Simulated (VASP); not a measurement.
# MnO2 (R-3m) in VASP: notebook

The runs below take MnO2 through single point, with PBEsol+U.

All numbers are computed with VASP 6.6.1; they aren't measurements. Logs are shortened: lines on timing, memory, paths and dates and some standing lists are left out, and cuts for length are marked.

## Step 1: The cell of the first run

Symmetry: R-3m, No. 166, trigonal system. Conventional cell: a = 2.876 Å, b = 2.876 Å, c = 13.843 Å, α = 90.00°, β = 90.00°, γ = 120.00°. Within 2.5 Å of Mn (site symmetry -3m) lie 6 O at 1.92 Å. O (site symmetry 3m) has 3 Mn at 1.92 Å and 3 O at 2.53 Å within 2.6 Å.

## Step 2: Single point, PBEsol+U, collinear spin, ferromagnetic start

File INCAR:

```
SYSTEM = MnO2
  PREC = Accurate
  ENCUT = 520
  EDIFF = 1E-7
  ISMEAR = -1
  SIGMA = 0.1
  LREAL = .FALSE.
  LASPH = .TRUE.
  NELM = 150
  ALGO = Normal
  ISIF = 2
  LWAVE = .FALSE.
  LCHARG = .FALSE.
  ISPIN = 2
  MAGMOM = 4 0 0
  LORBIT = 11
  LMAXMIX = 4
  LDAU = .TRUE.
  LDAUTYPE = 2
  LDAUL = 2 -1
  LDAUU = 3.5 0
  LDAUJ = 0 0
  LDAUPRINT = 1
  GGA = PS
  NBANDS = 24
```

File KPOINTS:

```
Automatic mesh
0
G
  12 12 12
  0 0 0
```

File POSCAR:

```
MnO2
1.0
    1.4378949491      0.8301690365      4.6142895772
   -1.4378949491      0.8301690365      4.6142895772
    0.0000000000     -1.6603380730      4.6142895772
Mn O
1 2
Direct
    0.0000000000      0.0000000000      0.0000000000
    0.2643644900      0.2643644900      0.2643644900
    0.7356355100      0.7356355100      0.7356355100
```

Potentials or basis: VASP PAW PBE potentials, release 64 (Mn_pv, O).

On the command line:

```sh
> cat potpaw_PBE.64/Mn_pv/POTCAR potpaw_PBE.64/O/POTCAR > POTCAR
> mpirun -np 1 vasp_std > vasp.out
```

OUTCAR:

```text
SYSTEM = MnO2
   PREC = Accurate
   ENCUT = 520
   EDIFF = 1E-7
   ISMEAR = -1
   LREAL = .FALSE.
   LASPH = .TRUE.
   NELM = 150
   ISIF = 2
   ISPIN = 2
   LORBIT = 11
   GGA = PS

 ion  position               nearest neighbor table
   1  0.000  0.000  0.000-   3 1.92   3 1.92   2 1.92   2 1.92   3 1.92   2 1.92
   2  0.264  0.264  0.264-   1 1.92   1 1.92   1 1.92
   3  0.736  0.736  0.736-   1 1.92   1 1.92   1 1.92

  LATTYP: Found a trigonal (rhomboedric) cell.
 ALAT       =     4.9039158655
 COS(alpha) =     0.8280515397

  Lattice vectors:

 A1 = (   1.4378949491,   0.8301690365,   4.6142895772)
 A2 = (  -1.4378949491,   0.8301690365,   4.6142895772)
 A3 = (   0.0000000000,  -1.6603380730,   4.6142895772)

Analysis of symmetry for initial positions (statically):
=====================================================================
 Subroutine PRICEL returns:
 Original cell was already a primitive cell.

 Routine SETGRP: Setting up the symmetry group for a
 trigonal (rhombohedral) supercell.

 Subroutine GETGRP returns: Found 12 space group operations
 (whereof 12 operations were pure point group operations)
 out of a pool of 12 trial point group operations.

The static configuration has the point symmetry D_3d.

Analysis of symmetry for dynamics (positions and initial velocities):
=====================================================================
 Subroutine PRICEL returns:
 Original cell was already a primitive cell.

 Routine SETGRP: Setting up the symmetry group for a
 trigonal (rhombohedral) supercell.

 Subroutine GETGRP returns: Found 12 space group operations
 (whereof 12 operations were pure point group operations)
 out of a pool of 12 trial point group operations.

The dynamic configuration has the point symmetry D_3d.

Analysis of structural, dynamic, and magnetic symmetry:
=====================================================================
 Subroutine PRICEL returns:
 Original cell was already a primitive cell.

 Routine SETGRP: Setting up the symmetry group for a
 trigonal (rhombohedral) supercell.

 Subroutine GETGRP returns: Found 12 space group operations
 (whereof 12 operations were pure point group operations)
 out of a pool of 12 trial point group operations.

The overall configuration has the point symmetry D_3d.

 Subroutine INISYM returns: Found 12 space group operations
 (whereof 12 operations are pure point group operations),
 and found     1 'primitive' translations

----------------------------------------------------------------------------------------

                                     Primitive cell

  volume of cell :      33.0484

  direct lattice vectors                    reciprocal lattice vectors
     1.437894949  0.830169036  4.614289577     0.347730549  0.200762326  0.072239362
    -1.437894949  0.830169036  4.614289577    -0.347730549  0.200762326  0.072239362
     0.000000000 -1.660338073  4.614289577     0.000000000 -0.401524652  0.072239362

  length of vectors
     4.903915866  4.903915866  4.903915866     0.407971288  0.407971288  0.407971287

  position of ions in fractional coordinates (direct lattice)
     0.000000000  0.000000000  0.000000000
     0.264364490  0.264364490  0.264364490
     0.735635510  0.735635510  0.735635510

  ion indices of the primitive-cell ions
   primitive index   ion index
                 1           1
                 2           2
                 3           3

----------------------------------------------------------------------------------------

 KPOINTS: Automatic mesh

Automatic generation of k-mesh.
[... 70 lines left out ...]
   IBRION =     -1    ionic relax: 0-MD 1-quasi-New 2-CG
   NFREE  =      0    steps in history (QN), initial steepest desc. (CG)
   ISIF   =      2    stress and relaxation
   ISYM   =      2    0-nonsym 1-usesym 2-fastsym
   POTIM  = 0.5000    time-step for ionic-motion
   TEBEG  =    0.0;   TEEND  =   0.0 temperature during run
   PSTRESS=    0.0 pullay stress
   NELECT =      25.0000    total number of electrons
   NUPDOWN=      -1.0000    fix difference up-down
   EMIN   =  10.00;   EMAX   =-10.00  energy-range for DOS
   EFERMI =   0.00;   METHOD = LEGACY
   ISMEAR =    -1;   SIGMA  =   0.10  broadening in eV -4-tet -1-fermi 0-gaus
   EFERMI_NEDOS =   21; number of points for ismear=-14 and -15
   IALGO  =     38    algorithm
   IMIX   =      4    mixing-type and parameters
     AMIX     =   0.40;   BMIX     =  1.00
     AMIX_MAG =   1.60;   BMIX_MAG =  1.00
  volume/ion in A,a.u.               =      11.02        74.34
  Fermi-wavevector in a.u.,A,eV,Ry     =   1.491666  2.818840 30.273878  2.225067
  Thomas-Fermi vector in A             =   2.604292
   LORBIT       =     11    0 simple, 1 ext, 2 COOP (PROOUT), +10 PAW based schemes
 LDA+U is selected, type is set to LDAUTYPE =  2
   angular momentum for each species LDAUL =     2   -1
   U (eV)           for each species LDAUU =   3.5  0.0
   J (eV)           for each species LDAUJ =   0.0  0.0
   GGA     = PS    functional components
   LHFCALC =     F    Hartree Fock is set to
   AEXX    =    0.0000 exact exchange contribution
   IVDW    =     0    specifies the selected vdW correction
   LEPSILON=     F    determine dielectric tensor
   LRPA    =     F    only Hartree local field effects (RPA)
 spin polarized calculation
  energy-cutoff  :      520.00
  volume of cell :       33.05
 maximum number of plane-waves:       912
   NGX = 19   NGY = 19   NGZ = 19

atom =   1  type =  1  l = 2

 onsite density matrix

spin component  1

  0.7909 -0.0000 -0.0000 -0.2018 -0.0000
 -0.0000  0.7232 -0.0000 -0.0000 -0.2018
 -0.0000 -0.0000  0.9606  0.0000  0.0000
 -0.2018 -0.0000  0.0000  0.7232  0.0000
 -0.0000 -0.2018  0.0000  0.0000  0.7909

spin component  2

  0.1975 -0.0000  0.0000  0.1192 -0.0000
 -0.0000  0.2166  0.0000 -0.0000  0.1192
  0.0000  0.0000  0.0840 -0.0000  0.0000
  0.1192 -0.0000 -0.0000  0.2166  0.0000
 -0.0000  0.1192  0.0000  0.0000  0.1975

 occupancies and eigenvectors

  o =  0.0840  v =  0.0000  0.0000  0.0000  0.0000  0.0000  0.0000  0.0000  1.0000  0.0000 -0.0000      0.0000  0.0000  0.0000  0.0000  0.0000  0.0000  0.0000  0.0000  0.0000  0.0000
  o =  0.0875  v =  0.0000  0.0000  0.0000  0.0000  0.0000 -0.7349  0.0000  0.0000  0.6782 -0.0000      0.0000  0.0000  0.0000  0.0000  0.0000  0.0000  0.0000  0.0000  0.0000  0.0000
  o =  0.0875  v =  0.0000  0.0000  0.0000  0.0000  0.0000  0.0000  0.6782 -0.0000  0.0000 -0.7349      0.0000  0.0000  0.0000  0.0000  0.0000  0.0000  0.0000  0.0000  0.0000  0.0000
  o =  0.3266  v =  0.0000  0.0000  0.0000  0.0000  0.0000  0.6782  0.0000  0.0000  0.7349 -0.0000      0.0000  0.0000  0.0000  0.0000  0.0000  0.0000  0.0000  0.0000  0.0000  0.0000
  o =  0.3266  v =  0.0000  0.0000  0.0000  0.0000  0.0000  0.0000  0.7349  0.0000  0.0000  0.6782      0.0000  0.0000  0.0000  0.0000  0.0000  0.0000  0.0000  0.0000  0.0000  0.0000
  o =  0.5524  v =  0.6460  0.0000  0.0000  0.7633  0.0000  0.0000  0.0000  0.0000  0.0000  0.0000      0.0000  0.0000  0.0000  0.0000  0.0000  0.0000  0.0000  0.0000  0.0000  0.0000
  o =  0.5524  v =  0.0000 -0.7633  0.0000  0.0000 -0.6460  0.0000  0.0000  0.0000  0.0000  0.0000      0.0000  0.0000  0.0000  0.0000  0.0000  0.0000  0.0000  0.0000  0.0000  0.0000
  o =  0.9606  v =  0.0000  0.0000  1.0000  0.0000 -0.0000  0.0000  0.0000  0.0000  0.0000  0.0000      0.0000  0.0000  0.0000  0.0000  0.0000  0.0000  0.0000  0.0000  0.0000  0.0000
  o =  0.9617  v = -0.7633  0.0000  0.0000  0.6460  0.0000  0.0000  0.0000  0.0000  0.0000  0.0000      0.0000  0.0000  0.0000  0.0000  0.0000  0.0000  0.0000  0.0000  0.0000  0.0000
  o =  0.9617  v =  0.0000  0.6460 -0.0000  0.0000 -0.7633  0.0000  0.0000  0.0000  0.0000  0.0000      0.0000  0.0000  0.0000  0.0000  0.0000  0.0000  0.0000  0.0000  0.0000  0.0000

 number of electron      25.0000004 magnetization       3.0000103

 Free energy of the ion-electron system (eV)
  ---------------------------------------------------
  ext. energy  EPLUGINS =         0.00000000
  ---------------------------------------------------
  free energy    TOTEN  =       -22.67101886 eV

  energy without entropy =      -22.67100023  energy(sigma->0) =      -22.67100955

 E-fermi :   3.3450     XC(G=0): -10.9627

 val. band max:        2.3600761188   @ k =   0.2500   0.0833   0.0000
 cond. band min:       4.2175945793   @ k =   0.5000   0.2500   0.2500
 fundamental gap:      1.8575184605
 Fermi energy:         3.3449814543

 spin component 1

 k-point     1 :       0.0000    0.0000    0.0000
  band No.  band energies     occupation
      1     -47.4923      1.00000
      2     -47.4923      1.00000
      3     -47.4868      1.00000
      4     -16.3433      1.00000
      5     -13.9761      1.00000
      6      -3.9038      1.00000
[... 1289 lines left out ...]
     23      23.7915      0.00000
     24      25.3804      0.00000

 [... further k-points ...]

------------------------ aborting loop because EDIFF is reached ----------------------------------------

  FORCE on cell =-STRESS in cart. coord.  units (eV):
  Direction    XX          YY          ZZ          XY          YZ          ZX
  --------------------------------------------------------------------------------------
  -------------------------------------------------------------------------------------
  Total       -0.0260516     -0.0260516     -0.0967275      0.0000000      0.0000000      0.0000000
  in kB       -1.2629785     -1.2629785     -4.6893320      0.0000000      0.0000000      0.0000000
  external PRESSURE =      -2.4050964 kB  Pullay stress =       0.0000000 kB

 VOLUME and BASIS-vectors are now :
 -----------------------------------------------------------------------------
  energy-cutoff  :      520.00
  volume of cell :       33.05
      direct lattice vectors                 reciprocal lattice vectors
     1.437894949  0.830169036  4.614289577     0.347730549  0.200762326  0.072239362
    -1.437894949  0.830169036  4.614289577    -0.347730549  0.200762326  0.072239362
     0.000000000 -1.660338073  4.614289577     0.000000000 -0.401524652  0.072239362

 POSITION                                       TOTAL-FORCE (eV/Angst)
 -----------------------------------------------------------------------------------
      0.00000      0.00000      0.00000         0.000000     -0.000000     -0.000000
      0.00000      0.00000      3.65956         0.000000     -0.000000      0.111103
      0.00000      0.00000     10.18331         0.000000      0.000000     -0.111103
 -----------------------------------------------------------------------------------
    total drift:                                0.000000      0.000000      0.000000

  FREE ENERGIE OF THE ION-ELECTRON SYSTEM (eV)
  ---------------------------------------------------
  free  energy   TOTEN  =       -22.6710188603 eV

  energy  without entropy=      -22.6710002324  energy(sigma->0) =      -22.67100955

 total charge

# of ion       s       p       d       tot
------------------------------------------
    1        0.360   6.471   4.868  11.699
    2        1.578   3.401   0.000   4.978
    3        1.578   3.401   0.000   4.978
--------------------------------------------------
tot          3.515  13.272   4.868  21.655

 magnetization (x)

# of ion       s       p       d       tot
------------------------------------------
    1        0.031   0.042   3.074   3.147
    2        0.002  -0.091   0.000  -0.089
    3        0.002  -0.091   0.000  -0.089
--------------------------------------------------
tot          0.035  -0.140   3.074   2.969
```

Run time: 19 min. Hardware: 1 thread of Intel Xeon 8259CL, shared host; peak memory 0.37 GiB.

What came out:

- Free energy: -22.6710 eV
- Pressure: -0.2 GPa
- Largest force: 0.111 eV/Å
- Band gap on the k mesh: 1.86 eV (least direct gap 1.96 eV)
- Net moment: 3.00 μB per cell
- Site moments: Mn +3.15; O -0.09 μB
- Valence electrons inside the program's atomic spheres: Mn 11.70; O 4.98

Forces in eV/Å, atoms in the order of the input:
```
Mn   0.000  0.000  0.000
O    0.000  0.000  0.111
O    0.000  0.000 -0.111
```

Stress tensor (GPa, compression positive):
```
-0.13  0.00  0.00
 0.00 -0.13  0.00
 0.00  0.00 -0.47
```

Eigenvalues of the final occupation matrices:
```
    site  spin  trace               eigenvalues
site 1 d     1   3.99  0.55 0.55 0.96 0.96 0.96
site 1 d     2   0.91  0.08 0.09 0.09 0.33 0.33
```

Caveat: the PAW data sets were made with another functional, which shifts forces and pressure a little; a cell with one magnetic atom can't hold antiferromagnetic order, which such compounds often take.

## Step 3: Single point, PBEsol+U, collinear spin, ferromagnetic start

This run uses another cell than the first one, of 11.23 Å³/atom.

File INCAR:

```
SYSTEM = MnO2
ALGO = Normal
EDIFF = 1E-6
ENCUT = 520
GGA = PS
ISIF = 2
ISMEAR = -1
ISPIN = 2
LASPH = .TRUE.
LCHARG = .TRUE.
LDAU = .TRUE.
LDAUJ = 0 0
LDAUL = 2 -1
LDAUPRINT = 1
LDAUTYPE = 2
LDAUU = 3.5 0
LELF = .TRUE.
LMAXMIX = 4
LORBIT = 11
LREAL = .FALSE.
LVHAR = .TRUE.
LWAVE = .FALSE.
MAGMOM = 4 0 0
NBANDS = 24
NELM = 150
PREC = Accurate
SIGMA = 0.1
```

File KPOINTS:

```
k-points
0
G
  12 12 12
  0 0 0
```

File POSCAR:

```
MnO2
1.0
    1.4472321909      0.8355598956      4.6442533361
   -1.4472321909      0.8355598956      4.6442533361
    0.0000000000     -1.6711197912      4.6442533361
Mn O
1 2
Direct
    0.0000000000      0.0000000000      0.0000000000
    0.2643644900      0.2643644900      0.2643644900
    0.7356355100      0.7356355100      0.7356355100
```

Potentials or basis: VASP PAW PBE potentials, release 64 (Mn_pv, O).

On the command line:

```sh
> cat potpaw_PBE.64/Mn_pv/POTCAR potpaw_PBE.64/O/POTCAR > POTCAR
> mpirun -np 1 vasp_std > vasp.out
```

Wall time 25 min (1 thread of Intel Xeon 8259CL, shared host); peak memory 0.41 GiB.

The run converged. Its results:

| Item | Value |
| --- | --- |
| Free energy | -22.6642 eV |
| Pressure | -3.6 GPa |
| Largest force | 0.355 eV/Å |
| Band gap on the k mesh | 1.75 eV (least direct gap 1.86 eV) |
| Net moment | 3.00 μB per cell |
| Site moments | Mn +3.18; O -0.10 μB |
| Valence electrons inside the program's atomic spheres | Mn 11.65; O 4.97 |

Forces in eV/Å, atoms in the order of the input:
```
Mn   0.000  0.000  0.000
O    0.000  0.000  0.355
O    0.000  0.000 -0.355
```

Stress tensor (GPa, compression positive):
```
-3.92  0.00  0.00
 0.00 -3.92  0.00
 0.00  0.00 -2.85
```

Levels at points of the mesh, in eV from the valence-band top:
Spin up:
```csv
k point,band 12,band 13,band 14,band 15,band 16,band 17
"(0.00, 0.00, 0.00)",-0.56,-0.56,-0.24,3.11,3.11,7.42
"(0.50, 0.00, 0.00)",-2.02,-1.36,-1.36,2.19,2.91,12.33
"(0.50, 0.50, 0.00)",-2.12,-1.53,-1.07,2.48,3.00,11.38
"(0.50, 0.50, 0.50)",-0.61,-0.61,-0.34,3.14,3.14,9.56
```
Spin down:
```
           k point  band 7  band 8  band 9  band 10  band 11  band 12  band 13  band 14  band 15  band 16
(0.00, 0.00, 0.00)   -3.97   -3.97   -0.73    -0.73    -0.37     2.71     2.71     4.12     5.08     5.08
(0.50, 0.00, 0.00)   -3.66   -3.25   -2.43    -2.08    -1.42     2.89     3.38     3.64     4.57     5.08
(0.50, 0.50, 0.00)   -3.93   -3.18   -2.18    -1.86    -1.15     2.71     3.39     3.67     4.64     5.13
(0.50, 0.50, 0.50)   -3.95   -3.54   -1.67    -0.78    -0.78     2.71     2.71     4.07     5.10     5.10
```

Eigenvalues of the final occupation matrices:
```
    site  spin  trace               eigenvalues
site 1 d     1   3.99  0.56 0.56 0.96 0.96 0.96
site 1 d     2   0.89  0.08 0.08 0.08 0.32 0.32
```

Caveat: the cell stands under tension; the PAW data sets were made with another functional, which shifts forces and pressure a little; a cell with one magnetic atom can't hold antiferromagnetic order, which such compounds often take. A k mesh can miss the band edges.

(Part 1 of 2 ends here.)
